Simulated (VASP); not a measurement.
# ZnSe (F-43m) in VASP: settings compared, part 2 of 2

VASP 6.6.1. The steps go on from the part before.

### 3 Single point, PBEsol

INCAR

```
PREC = Accurate
ENCUT = 500
EDIFF = 1E-6
ISMEAR = 0
SIGMA = 0.01
LREAL = False
LASPH = True
NELM = 120
ALGO = Normal
ISIF = 2
LWAVE = False
LCHARG = False
GGA = PS
NBANDS = 16
GGA_COMPAT = False
```

KPOINTS

```
regular mesh
0
Gamma
  4 4 4
```

POSCAR

```
ZnSe
1.0
    0.0000000000      2.8324246788      2.8324246788
    2.8324246788      0.0000000000      2.8324246788
    2.8324246788      2.8324246788      0.0000000000
Zn Se
1 1
Direct
    0.0000000000      0.0000000000      0.0000000000
    0.2500000000      0.2500000000      0.2500000000
```

Potentials or basis: VASP PAW PBE potentials, release 64 (Zn, Se).

Started as:

```
> cat potpaw_PBE.64/Zn/POTCAR potpaw_PBE.64/Se/POTCAR > POTCAR
> mpirun -np 1 vasp_std > vasp.out
```

OUTCAR:

```text
PREC = Accurate
   ENCUT = 500
   EDIFF = 1E-6
   ISMEAR = 0
   LREAL = False
   LASPH = True
   NELM = 120
   ISIF = 2
   GGA = PS

 ion  position               nearest neighbor table
   1  0.000  0.000  0.000-   2 2.45   2 2.45   2 2.45   2 2.45
   2  0.250  0.250  0.250-   1 2.45   1 2.45   1 2.45   1 2.45

  LATTYP: Found a face centered cubic cell.
 ALAT       =     5.6648493576

  Lattice vectors:

 A1 = (   0.0000000000,   2.8324246788,   2.8324246788)
 A2 = (   2.8324246788,   0.0000000000,   2.8324246788)
 A3 = (   2.8324246788,   2.8324246788,   0.0000000000)

Analysis of symmetry for initial positions (statically):
=====================================================================
 Subroutine PRICEL returns:
 Original cell was already a primitive cell.

 Routine SETGRP: Setting up the symmetry group for a
 face centered cubic supercell.

 Subroutine GETGRP returns: Found 24 space group operations
 (whereof 24 operations were pure point group operations)
 out of a pool of 48 trial point group operations.

The static configuration has the point symmetry T_d .

Analysis of symmetry for dynamics (positions and initial velocities):
=====================================================================
 Subroutine PRICEL returns:
 Original cell was already a primitive cell.

 Routine SETGRP: Setting up the symmetry group for a
 face centered cubic supercell.

 Subroutine GETGRP returns: Found 24 space group operations
 (whereof 24 operations were pure point group operations)
 out of a pool of 48 trial point group operations.

The dynamic configuration has the point symmetry T_d .

 Subroutine INISYM returns: Found 24 space group operations
 (whereof 24 operations are pure point group operations),
 and found     1 'primitive' translations

----------------------------------------------------------------------------------------
[... 93 lines left out ...]
   IALGO  =     38    algorithm
   IMIX   =      4    mixing-type and parameters
     AMIX     =   0.40;   BMIX     =  1.00
     AMIX_MAG =   1.60;   BMIX_MAG =  1.00
  volume/ion in A,a.u.               =      22.72       153.35
  Fermi-wavevector in a.u.,A,eV,Ry     =   1.202257  2.271936 19.666157  1.445422
  Thomas-Fermi vector in A             =   2.338043
   LORBIT       =      0    0 simple, 1 ext, 2 COOP (PROOUT), +10 PAW based schemes
   GGA     = PS    functional components
   LHFCALC =     F    Hartree Fock is set to
   AEXX    =    0.0000 exact exchange contribution
   IVDW    =     0    specifies the selected vdW correction
   LEPSILON=     F    determine dielectric tensor
   LRPA    =     F    only Hartree local field effects (RPA)
 non-spin polarized calculation
 Gauss-broadening in eV      SIGMA  =   0.01
  energy-cutoff  :      500.00
  volume of cell :       45.45
 maximum number of plane-waves:      1174
 NGX is ok and might be reduce to    30
   NGX = 15   NGY = 15   NGZ = 15

 number of electron      18.0000011 magnetization

 Free energy of the ion-electron system (eV)
  ---------------------------------------------------
  ext. energy  EPLUGINS =         0.00000000
  ---------------------------------------------------
  free energy    TOTEN  =        -6.70018070 eV

  energy without entropy =       -6.70018070  energy(sigma->0) =       -6.70018070

 E-fermi :   1.5884     XC(G=0):  -9.5196

 val. band max:        1.5335051372   @ k =   0.0000   0.0000   0.0000
 cond. band min:       2.6946943635   @ k =   0.0000   0.0000   0.0000
 fundamental gap:      1.1611892263
 Fermi energy:         1.5883756318

 k-point     1 :       0.0000    0.0000    0.0000
  band No.  band energies     occupation
      1     -11.7576      2.00000
      2      -5.0587      2.00000
      3      -5.0587      2.00000
      4      -5.0587      2.00000
      5      -4.6892      2.00000
      6      -4.6892      2.00000
[... 129 lines left out ...]
      3      -4.8518      2.00000
      4      -4.7227      2.00000
      5      -4.7190      2.00000
      6      -4.3844      2.00000
[... 8 lines left out ...]
     15      15.2607      0.00000
     16      15.4909      0.00000

------------------------ aborting loop because EDIFF is reached ----------------------------------------

  FORCE on cell =-STRESS in cart. coord.  units (eV):
  Direction    XX          YY          ZZ          XY          YZ          ZX
  --------------------------------------------------------------------------------------
  -------------------------------------------------------------------------------------
  Total       -0.1269732     -0.1269732     -0.1269732     -0.0000000      0.0000000     -0.0000000
  in kB       -4.4762836     -4.4762836     -4.4762836     -0.0000000      0.0000000     -0.0000000
  external PRESSURE =      -4.4762836 kB  Pullay stress =       0.0000000 kB

 VOLUME and BASIS-vectors are now :
 -----------------------------------------------------------------------------
  energy-cutoff  :      500.00
  volume of cell :       45.45
      direct lattice vectors                 reciprocal lattice vectors
     0.000000000  2.832424679  2.832424679    -0.176527201  0.176527201  0.176527201
     2.832424679  0.000000000  2.832424679     0.176527201 -0.176527201  0.176527201
     2.832424679  2.832424679  0.000000000     0.176527201  0.176527201 -0.176527201

 POSITION                                       TOTAL-FORCE (eV/Angst)
 -----------------------------------------------------------------------------------
      0.00000      0.00000      0.00000        -0.000000      0.000000      0.000000
      1.41621      1.41621      1.41621         0.000000     -0.000000      0.000000
 -----------------------------------------------------------------------------------
    total drift:                               -0.000000     -0.000000     -0.000000

  FREE ENERGIE OF THE ION-ELECTRON SYSTEM (eV)
  ---------------------------------------------------
  free  energy   TOTEN  =        -6.7001807036 eV

  energy  without entropy=       -6.7001807036  energy(sigma->0) =       -6.70018070
```

OSZICAR:

```text
N       E                     dE             d eps       ncg     rms          rms(c)
DAV:   1     0.802924720063E+02    0.80292E+02   -0.85901E+03   256   0.123E+03
DAV:   2    -0.200006628001E+01   -0.82293E+02   -0.77346E+02   288   0.231E+02
DAV:   3    -0.698516532716E+01   -0.49851E+01   -0.49699E+01   296   0.572E+01
DAV:   4    -0.702164226011E+01   -0.36477E-01   -0.36474E-01   320   0.558E+00
DAV:   5    -0.702180603539E+01   -0.16378E-03   -0.16378E-03   304   0.323E-01    0.468E+00
DAV:   6    -0.672427350153E+01    0.29753E+00   -0.63931E-01   336   0.268E+01    0.366E+00
DAV:   7    -0.670275791076E+01    0.21516E-01   -0.17094E-01   288   0.375E+00    0.159E+00
DAV:   8    -0.670026908445E+01    0.24888E-02   -0.41549E-03   336   0.673E-01    0.437E-01
DAV:   9    -0.670012350022E+01    0.14558E-03   -0.92169E-04   288   0.306E-01    0.667E-02
DAV:  10    -0.670019468645E+01   -0.71186E-04   -0.22672E-04   328   0.188E-01    0.225E-02
DAV:  11    -0.670018037218E+01    0.14314E-04   -0.42435E-05   368   0.927E-02    0.449E-03
DAV:  12    -0.670018070357E+01   -0.33139E-06   -0.68387E-06   320   0.176E-02
   1 F= -.67001807E+01 E0= -.67001807E+01  d E =-.222194E-16
```

stdout:

```text
POSCAR found type information on POSCAR ZnSe
 POSCAR found :  2 types and       2 ions
 scaLAPACK will be used
 -----------------------------------------------------------------------------
|                                                                             |
|                                                                             |
|     You enforced a specific xc type in the INCAR file but a different       |
|     I HOPE YOU KNOW WHAT YOU ARE DOING!                                     |
|                                                                             |
 -----------------------------------------------------------------------------

 LDA part: xc-table for (Slater+PW92), standard interpolation
 POSCAR, INCAR and KPOINTS ok, starting setup
 FFT: planning ... GRIDC
 FFT: planning ... GRID_SOFT
 FFT: planning ... GRID
 WAVECAR not read
 entering main loop
```

Wall time 8.9 s (1 thread of Intel Xeon Platinum 8259CL at 2.50GHz (Skylake/Cascade Lake), shared host); peak memory 0.16 GiB.

What came out:

```
Free energy            : -6.7002 eV
Pressure               : -0.4 GPa
Band gap on the k mesh : 1.16 eV
```

Caveat: the k points lie up to 0.48 Å⁻¹ apart; the PAW data sets were made with another functional, which shifts forces and pressure a little.

### 4 Single point, LDA

INCAR

```
PREC = Accurate
ENCUT = 500
EDIFF = 1E-6
ISMEAR = 0
SIGMA = 0.01
LREAL = F
LASPH = T
NELM = 120
ALGO = Normal
ISIF = 2
LWAVE = F
LCHARG = F
NBANDS = 16
GGA_COMPAT = F
```

KPOINTS is that of step 3.

POSCAR is that of step 3.

Potentials or basis: VASP PAW LDA potentials, release 64 (Zn, Se).

Started as:

```
> cat potpaw_LDA.64/Zn/POTCAR potpaw_LDA.64/Se/POTCAR > POTCAR
> mpirun -np 1 vasp_std > vasp.out
```

OUTCAR:

```text
PREC = Accurate
   ENCUT = 500
   EDIFF = 1E-6
   ISMEAR = 0
   LREAL = F
   LASPH = T
   NELM = 120
   ISIF = 2

 ion  position               nearest neighbor table
   1  0.000  0.000  0.000-   2 2.45   2 2.45   2 2.45   2 2.45
   2  0.250  0.250  0.250-   1 2.45   1 2.45   1 2.45   1 2.45

  LATTYP: Found a face centered cubic cell.
 ALAT       =     5.6648493576

  Lattice vectors:

 A1 = (   0.0000000000,   2.8324246788,   2.8324246788)
 A2 = (   2.8324246788,   0.0000000000,   2.8324246788)
 A3 = (   2.8324246788,   2.8324246788,   0.0000000000)

Analysis of symmetry for initial positions (statically):
=====================================================================
 Subroutine PRICEL returns:
 Original cell was already a primitive cell.

 Routine SETGRP: Setting up the symmetry group for a
 face centered cubic supercell.

 Subroutine GETGRP returns: Found 24 space group operations
 (whereof 24 operations were pure point group operations)
 out of a pool of 48 trial point group operations.
[... 143 lines left out ...]
  free energy    TOTEN  =        -7.27740485 eV

  energy without entropy =       -7.27740485  energy(sigma->0) =       -7.27740485

 E-fermi :   1.6107     XC(G=0):  -9.6969

 val. band max:        1.5539598791   @ k =   0.0000   0.0000   0.0000
 cond. band min:       2.6082168171   @ k =   0.0000   0.0000   0.0000
 fundamental gap:      1.0542569380
 Fermi energy:         1.6106706117

 k-point     1 :       0.0000    0.0000    0.0000
  band No.  band energies     occupation
      1     -11.7416      2.00000
      2      -5.1616      2.00000
      3      -5.1616      2.00000
      4      -5.1616      2.00000
      5      -4.8046      2.00000
      6      -4.8046      2.00000
[... 129 lines left out ...]
      3      -4.9627      2.00000
      4      -4.8341      2.00000
      5      -4.8333      2.00000
      6      -4.4980      2.00000
[... 8 lines left out ...]
     15      15.2724      0.00000
     16      15.4683      0.00000

------------------------ aborting loop because EDIFF is reached ----------------------------------------

  FORCE on cell =-STRESS in cart. coord.  units (eV):
  Direction    XX          YY          ZZ          XY          YZ          ZX
  --------------------------------------------------------------------------------------
  -------------------------------------------------------------------------------------
  Total       -0.7579926     -0.7579926     -0.7579926      0.0000000      0.0000000      0.0000000
  in kB      -26.7220908    -26.7220908    -26.7220908      0.0000000      0.0000000      0.0000000
  external PRESSURE =     -26.7220908 kB  Pullay stress =       0.0000000 kB

 VOLUME and BASIS-vectors are now :
 -----------------------------------------------------------------------------
  energy-cutoff  :      500.00
  volume of cell :       45.45
      direct lattice vectors                 reciprocal lattice vectors
     0.000000000  2.832424679  2.832424679    -0.176527201  0.176527201  0.176527201
     2.832424679  0.000000000  2.832424679     0.176527201 -0.176527201  0.176527201
     2.832424679  2.832424679  0.000000000     0.176527201  0.176527201 -0.176527201

 POSITION                                       TOTAL-FORCE (eV/Angst)
 -----------------------------------------------------------------------------------
      0.00000      0.00000      0.00000         0.000000      0.000000      0.000000
      1.41621      1.41621      1.41621        -0.000000     -0.000000     -0.000000
 -----------------------------------------------------------------------------------
    total drift:                               -0.000001     -0.000001     -0.000001

  FREE ENERGIE OF THE ION-ELECTRON SYSTEM (eV)
  ---------------------------------------------------
  free  energy   TOTEN  =        -7.2774048542 eV

  energy  without entropy=       -7.2774048542  energy(sigma->0) =       -7.27740485
```

Run time: 6.8 s. Hardware: 1 thread of Intel Xeon Platinum 8259CL at 2.50GHz (Skylake/Cascade Lake), shared host; peak memory 0.14 GiB.

Results:

```yaml
Free_energy: -7.2774 eV
Pressure: -2.7 GPa
Band_gap_on_the_k_mesh: 1.05 eV
```

Caveat: the k points lie up to 0.48 Å⁻¹ apart. A hybrid or GW would open this gap; LDA tends to underestimate it.

### 5 Summary

```csv
level,potentials or basis,k mesh,gap on the mesh (eV),pressure (GPa)
LDA,"VASP PAW LDA potentials, release 64 (Zn, Se)",2 × 2 × 2,0.87,2.8
PBEsol,"VASP PAW PBE potentials, release 64 (Zn, Se)",4 × 4 × 4,1.16,-0.4
LDA,"VASP PAW LDA potentials, release 64 (Zn, Se)",4 × 4 × 4,1.05,-2.7
```

Alike in all rows: task single point; no spin polarisation; cell as given; cutoff (eV) 500; smearing gaussian 0.01 eV.

Caveats: all runs use coarse meshes; the PAW data sets were made with another functional, which shifts forces and pressure a little (at least some runs).

Absolute energies hang on the potentials; compare differences alone.
